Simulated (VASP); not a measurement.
# Bi3H8 (P4mm) in VASP: relaxation of cell and atoms with PBE

Aim: the relaxation of cell and atoms of Bi3H8 with PBE.

Program: VASP 6.6.1. These are calculated values, not measurements. Logs are shortened: lines on timing, memory, paths and dates and some standing lists are left out, and cuts for length are marked.

### Step 1. The cell of the first run

The structure is tetragonal, space group P4mm (No. 99). The conventional cell has a = 4.996 Å, b = 4.996 Å, c = 10.132 Å, α = 90.00°, β = 90.00°, γ = 90.00°. Bi (site symmetry 2mm) has 6 Bi at 3.16 to 3.53 Å within 4.2 Å. Within 4.4 Å of Bi (site symmetry 4mm) lie 4 Bi at 3.16 Å and 8 H at 4.30 Å. H (site symmetry 1) has 1 H at 0.74 Å within 1.0 Å.

The cell was generated, and may not be a known phase.

### Step 2. Relaxation of cell and atoms, PBE

The input, INCAR:

```
SYSTEM = Bi3H8
ALGO = Fast
EDIFF = 1E-6
EDIFFG = -0.01
ENCUT = 600
GGA = PE
IBRION = 2
ISIF = 3
ISMEAR = 0
LASPH = .TRUE.
LCHARG = .FALSE.
LREAL = .FALSE.
LWAVE = .FALSE.
NELM = 100
NSW = 100
PREC = Accurate
SIGMA = 0.1
```

The input, KPOINTS:

```
k-points
0
G
  8 8 4
  0 0 0
```

The input, POSCAR:

```
Bi3H8
1.0
    4.9961032775      0.0000000000      0.0000000000
    0.0000000000      4.9961032775      0.0000000000
    0.0000000000      0.0000000000     10.1322510299
Bi H
3 8
Direct
    0.5000000000      0.0000000000      0.4879195869
    0.0000000000      0.5000000000      0.4879195869
    0.0000000000      0.0000000000      0.6791204103
    0.6971757184      0.1974213096      0.0647863045
    0.3028242816      0.8025786904      0.0647863045
    0.8025786904      0.6971757184      0.0647863045
    0.1974213096      0.3028242816      0.0647863045
    0.6971757184      0.8025786904      0.0647863045
    0.3028242816      0.1974213096      0.0647863045
    0.8025786904      0.3028242816      0.0647863045
    0.1974213096      0.6971757184      0.0647863045
```

Potentials or basis: VASP PAW PBE potentials, release 64 (Bi_d, H).

Started as:

```bash
$ cat potpaw_PBE.64/Bi_d/POTCAR potpaw_PBE.64/H/POTCAR > POTCAR
$ mpirun -np 1 vasp_std > vasp.out
```

OUTCAR:

```text
SYSTEM = Bi3H8
   EDIFF = 1E-6
   EDIFFG = -0.01
   ENCUT = 600
   GGA = PE
   IBRION = 2
   ISIF = 3
   ISMEAR = 0
   LASPH = .TRUE.
   LREAL = .FALSE.
   NELM = 100
   NSW = 100
   PREC = Accurate

 ion  position               nearest neighbor table
   1  0.500  0.000  0.488-   3 3.16   3 3.16   2 3.53   2 3.53   2 3.53   2 3.53
   2  0.000  0.500  0.488-   3 3.16   3 3.16   1 3.53   1 3.53   1 3.53   1 3.53
   3  0.000  0.000  0.679-   1 3.16   2 3.16   2 3.16   1 3.16
   4  0.697  0.197  0.065-  10 0.74
   5  0.303  0.803  0.065-  11 0.74
   6  0.803  0.697  0.065-   8 0.74
   7  0.197  0.303  0.065-   9 0.74
   8  0.697  0.803  0.065-   6 0.74
   9  0.303  0.197  0.065-   7 0.74
  10  0.803  0.303  0.065-   4 0.74
  11  0.197  0.697  0.065-   5 0.74

  LATTYP: Found a simple tetragonal cell.
 ALAT       =     4.9961032775
 C/A-ratio  =     2.0280307406

  Lattice vectors:

 A1 = (   4.9961032775,   0.0000000000,   0.0000000000)
 A2 = (   0.0000000000,   4.9961032775,   0.0000000000)
 A3 = (   0.0000000000,   0.0000000000,  10.1322510299)

Analysis of symmetry for initial positions (statically):
=====================================================================
 Subroutine PRICEL returns:
 Original cell was already a primitive cell.

 Routine SETGRP: Setting up the symmetry group for a
 simple tetragonal supercell.

 Subroutine GETGRP returns: Found  8 space group operations
 (whereof  8 operations were pure point group operations)
 out of a pool of 16 trial point group operations.

The static configuration has the point symmetry C_4v.

Analysis of symmetry for dynamics (positions and initial velocities):
=====================================================================
 Subroutine PRICEL returns:
 Original cell was already a primitive cell.

 Routine SETGRP: Setting up the symmetry group for a
 simple tetragonal supercell.

 Subroutine GETGRP returns: Found  8 space group operations
 (whereof  8 operations were pure point group operations)
 out of a pool of 16 trial point group operations.

The dynamic configuration has the point symmetry C_4v.

 Subroutine INISYM returns: Found  8 space group operations
 (whereof  8 operations are pure point group operations),
 and found     1 'primitive' translations

----------------------------------------------------------------------------------------

                                     Primitive cell

  volume of cell :     252.9116

  direct lattice vectors                    reciprocal lattice vectors
     4.996103277  0.000000000  0.000000000     0.200155990  0.000000000  0.000000000
     0.000000000  4.996103277  0.000000000     0.000000000  0.200155990  0.000000000
     0.000000000  0.000000000 10.132251030     0.000000000  0.000000000  0.098694752

  length of vectors
     4.996103277  4.996103277 10.132251030     0.200155990  0.200155990  0.098694752

  position of ions in fractional coordinates (direct lattice)
     0.500000000  0.000000000  0.487919587
     0.000000000  0.500000000  0.487919587
     0.000000000  0.000000000  0.679120410
     0.697175718  0.197421310  0.064786304
     0.302824282  0.802578690  0.064786304
     0.802578690  0.697175718  0.064786304
     0.197421310  0.302824282  0.064786304
     0.697175718  0.802578690  0.064786304
     0.302824282  0.197421310  0.064786304
     0.802578690  0.302824282  0.064786304
     0.197421310  0.697175718  0.064786304

  ion indices of the primitive-cell ions
   primitive index   ion index
                 1           1
                 2           2
                 3           3
                 4           4
                 5           5
                 6           6
                 7           7
                 8           8
                 9           9
                10          10
                11          11

----------------------------------------------------------------------------------------

 KPOINTS: k-points

Automatic generation of k-mesh.
 Grid dimensions read from file:
 generate k-points for:    8    8    4

 Generating k-lattice:

  Cartesian coordinates                     Fractional coordinates (reciprocal lattice)
     0.025019499  0.000000000  0.000000000     0.125000000  0.000000000  0.000000000
     0.000000000  0.025019499  0.000000000     0.000000000  0.125000000  0.000000000
     0.000000000  0.000000000  0.024673688     0.000000000  0.000000000  0.250000000

  Length of vectors
     0.025019499  0.025019499  0.024673688

  Shift w.r.t. Gamma in fractional coordinates (k-lattice)
     0.000000000  0.000000000  0.000000000

 Subroutine IBZKPT returns following result:
 ===========================================

 Found     45 irreducible k-points:

 Following reciprocal coordinates:
            Coordinates               Weight
  0.000000  0.000000  0.000000      1.000000
  0.125000  0.000000  0.000000      4.000000
  0.250000  0.000000  0.000000      4.000000
  0.375000  0.000000  0.000000      4.000000
  0.500000  0.000000  0.000000      2.000000
  0.125000  0.125000  0.000000      4.000000
[... 16 lines left out ...]
  0.375000  0.125000  0.250000     16.000000
  0.500000  0.125000  0.250000      8.000000
 [... further k-points ...]
   k-points           NKPTS =     45   k-points in BZ     NKDIM =     45   number of bands    NBANDS=     32
   number of dos      NEDOS =    301   number of ions     NIONS =     11
   total plane-waves  NPLWV = 134400
   dimension x,y,z NGX =    40 NGY =   40 NGZ =   84
   dimension x,y,z NGXF=    80 NGYF=   80 NGZF=  168
   ions per type =               3   8
   NGX,Y,Z   is equivalent  to a cutoff of  13.31, 13.31, 13.78 a.u.
   NGXF,Y,Z  is equivalent  to a cutoff of  26.62, 26.62, 27.56 a.u.
 SYSTEM =  Bi3H8
   PREC   = accura    normal or accurate (medium, high low for compatibility)
   ISTART =      0    job   : 0-new  1-cont  2-samecut
   ICHARG =      2    charge: 1-file 2-atom 10-const
   ISPIN  =      1    spin polarized calculation?
   LNONCOLLINEAR =      F non collinear calculations
   LSORBIT =      F    spin-orbit coupling
   LASPH  =      T    aspherical Exc in radial PAW
   ENCUT  =  600.0 eV  44.10 Ry    6.64 a.u.   9.98  9.98 20.24*2*pi/ulx,y,z
   NELM   =    100;   NELMIN=  2; NELMDL= -5     # of ELM steps
   EDIFF  = 0.1E-05   stopping-criterion for ELM
   LREAL  =      F    real-space projection
   EDIFFG = -.1E-01   stopping-criterion for IOM
   NSW    =    100    number of steps for IOM
   IBRION =      2    ionic relax: 0-MD 1-quasi-New 2-CG
   NFREE  =      1    steps in history (QN), initial steepest desc. (CG)
   ISIF   =      3    stress and relaxation
   ISYM   =      2    0-nonsym 1-usesym 2-fastsym
   POTIM  = 0.5000    time-step for ionic-motion
   TEBEG  =    0.0;   TEEND  =   0.0 temperature during run
   PSTRESS=    0.0 pullay stress
   NELECT =      53.0000    total number of electrons
   NUPDOWN=      -1.0000    fix difference up-down
   EMIN   =  10.00;   EMAX   =-10.00  energy-range for DOS
   EFERMI =   0.00;   METHOD = LEGACY
   ISMEAR =     0;   SIGMA  =   0.10  broadening in eV -4-tet -1-fermi 0-gaus
   EFERMI_NEDOS =   21; number of points for ismear=-14 and -15
   IALGO  =     68    algorithm
   IMIX   =      4    mixing-type and parameters
     AMIX     =   0.40;   BMIX     =  1.00
     AMIX_MAG =   1.60;   BMIX_MAG =  1.00
  volume/ion in A,a.u.               =      22.99       155.16
  Fermi-wavevector in a.u.,A,eV,Ry     =   0.972398  1.837565 12.865085  0.945557
  Thomas-Fermi vector in A             =   2.102693
   LORBIT       =      0    0 simple, 1 ext, 2 COOP (PROOUT), +10 PAW based schemes
   GGA     = PE    functional components
   LHFCALC =     F    Hartree Fock is set to
   AEXX    =    0.0000 exact exchange contribution
   IVDW    =     0    specifies the selected vdW correction
   LEPSILON=     F    determine dielectric tensor
   LRPA    =     F    only Hartree local field effects (RPA)
 conjugate gradient relaxation of ions
 non-spin polarized calculation
 RMM-DIIS sequential band-by-band and
 Gauss-broadening in eV      SIGMA  =   0.10
  energy-cutoff  :      600.00
  volume of cell :      252.91
 maximum number of plane-waves:      8476
 NGX is ok and might be reduce to    40

--------------------------------------- Ionic step        1  -------------------------------------------

 number of electron      53.0000011 magnetization

 Free energy of the ion-electron system (eV)
  ---------------------------------------------------
  ext. energy  EPLUGINS =         0.00000000
  ---------------------------------------------------
  free energy    TOTEN  =       -37.42021543 eV

  energy without entropy =      -37.40836729  energy(sigma->0) =      -37.41429136

------------------------ aborting loop because EDIFF is reached ----------------------------------------

  FORCE on cell =-STRESS in cart. coord.  units (eV):
  Direction    XX          YY          ZZ          XY          YZ          ZX
  --------------------------------------------------------------------------------------
  -------------------------------------------------------------------------------------
  Total       -0.0916702     -0.0916702     -0.0013824      0.0000000      0.0000000      0.0000000
  in kB       -0.5807246     -0.5807246     -0.0087575      0.0000000      0.0000000      0.0000000
  external PRESSURE =      -0.3900689 kB  Pullay stress =       0.0000000 kB
[... 120 lines left out ...]
  energy  without entropy=      -37.4084124283  energy(sigma->0) =      -37.41432891

--------------------------------------- Ionic step        4  -------------------------------------------

 number of electron      53.0000010 magnetization

 Free energy of the ion-electron system (eV)
  ---------------------------------------------------
  ext. energy  EPLUGINS =         0.00000000
  ---------------------------------------------------
  free energy    TOTEN  =       -37.42028584 eV

  energy without entropy =      -37.40849792  energy(sigma->0) =      -37.41439188

 E-fermi :   0.8498     XC(G=0):  -6.5412

 val. band max:        0.8490786273   @ k =   0.1250   0.0000   0.5000
 cond. band min:       0.9580579357   @ k =   0.2500   0.2500   0.0000
 fundamental gap:      0.1089793084
 Fermi energy:         0.8497571665

 k-point     1 :       0.0000    0.0000    0.0000
  band No.  band energies     occupation
      1     -22.1001      2.00000
      2     -22.1001      2.00000
      3     -22.0731      2.00000
      4     -22.0640      2.00000
      5     -22.0496      2.00000
      6     -21.9205      2.00000
[... 829 lines left out ...]
     31       3.8691      0.00000
     32       5.3370      0.00000

 [... further k-points ...]

------------------------ aborting loop because EDIFF is reached ----------------------------------------

  FORCE on cell =-STRESS in cart. coord.  units (eV):
  Direction    XX          YY          ZZ          XY          YZ          ZX
  --------------------------------------------------------------------------------------
  -------------------------------------------------------------------------------------
  Total       -0.0451578     -0.0451578     -0.0068308      0.0000000      0.0000000      0.0000000
  in kB       -0.2862924     -0.2862924     -0.0433064      0.0000000      0.0000000      0.0000000
  external PRESSURE =      -0.2052970 kB  Pullay stress =       0.0000000 kB
[... 26 lines left out ...]
  FREE ENERGIE OF THE ION-ELECTRON SYSTEM (eV)
  ---------------------------------------------------
  free  energy   TOTEN  =       -37.4202858351 eV

  energy  without entropy=      -37.4084979230  energy(sigma->0) =      -37.41439188

 reached required accuracy - stopping structural energy minimisation
```

Wall time 24 min (1 thread of Oxide Virtual Turin-like, shared host); peak memory 0.56 GiB.

What came out:

```
Free energy                           : -37.4203 eV
Relaxed volume                        : 22.97 Å³/atom
Relaxed cell                          : a = 4.994 Å, b = 4.994 Å, c = 10.133 Å, α = 90.00°, β = 90.00°, γ = 90.00°
Space group after relaxing (to 0.1 Å) : P4mm (No. 99)
Energy gained by relaxing             : 0.0 meV/atom
Ionic steps                           : 4
Pressure after relaxing               : 0.0 GPa
Largest force after relaxing          : 0.007 eV/Å
Band gap on the k mesh                : zero (an odd number of electrons rules out a gap without spin polarisation)
```

Forces on the atoms (eV/Å):
```
Bi   0.000  0.000 -0.001
Bi   0.000  0.000 -0.001
Bi   0.000  0.000  0.003
H   -0.004 -0.005  0.000
H    0.004  0.005  0.000
H    0.005 -0.004  0.000
H   -0.005  0.004  0.000
H   -0.004  0.005  0.000
H    0.004 -0.005  0.000
H    0.005  0.004  0.000
H   -0.005 -0.004  0.000
```

Final structure:
```
CELL_PARAMETERS angstrom
4.99401 0.00000 0.00000
0.00000 4.99401 0.00000
0.00000 0.00000 10.13292
ATOMIC_POSITIONS crystal
Bi 0.50000 0.00000 0.48787
Bi 0.00000 0.50000 0.48787
Bi 0.00000 0.00000 0.67922
H 0.69720 0.19743 0.06479
H 0.30280 0.80257 0.06479
H 0.80257 0.69720 0.06479
H 0.19743 0.30280 0.06479
H 0.69720 0.80257 0.06479
H 0.30280 0.19743 0.06479
H 0.80257 0.30280 0.06479
H 0.19743 0.69720 0.06479
```

Levels at points of the mesh, in eV from the Fermi level:
| k point | band 22 | band 23 | band 24 | band 25 | band 26 | band 27 | band 28 | band 29 | band 30 | band 31 |
| --- | --- | --- | --- | --- | --- | --- | --- | --- | --- | --- |
| (0.00, 0.00, 0.00) | -4.35 | -2.99 | -2.99 | -1.59 | -0.16 | 0.68 | 0.81 | 0.81 | 1.96 | 2.99 |
| (0.50, 0.00, 0.00) | -5.42 | -2.39 | -2.13 | -1.87 | -0.60 | -0.43 | -0.27 | 2.02 | 2.12 | 2.54 |
| (0.50, 0.50, 0.00) | -6.55 | -3.69 | -3.23 | -2.19 | -2.19 | 1.65 | 2.35 | 2.35 | 3.50 | 3.65 |
| (0.00, 0.00, 0.50) | -4.35 | -2.99 | -2.99 | -1.66 | -0.08 | 0.66 | 0.82 | 0.82 | 2.01 | 2.99 |
| (0.50, 0.00, 0.50) | -5.42 | -2.38 | -2.14 | -1.87 | -0.63 | -0.43 | -0.27 | 1.97 | 2.03 | 2.55 |
| (0.50, 0.50, 0.50) | -6.55 | -3.68 | -3.23 | -2.18 | -2.18 | 1.58 | 2.26 | 2.26 | 3.50 | 3.76 |

Caveat: spin-orbit coupling is left out, which moves the levels of the heavy elements; an odd number of electrons without spin polarisation forces a metal; a magnetic or distorted state may lie lower.

The gap in the log of VASP goes by the Fermi energy; the results here count the filled bands.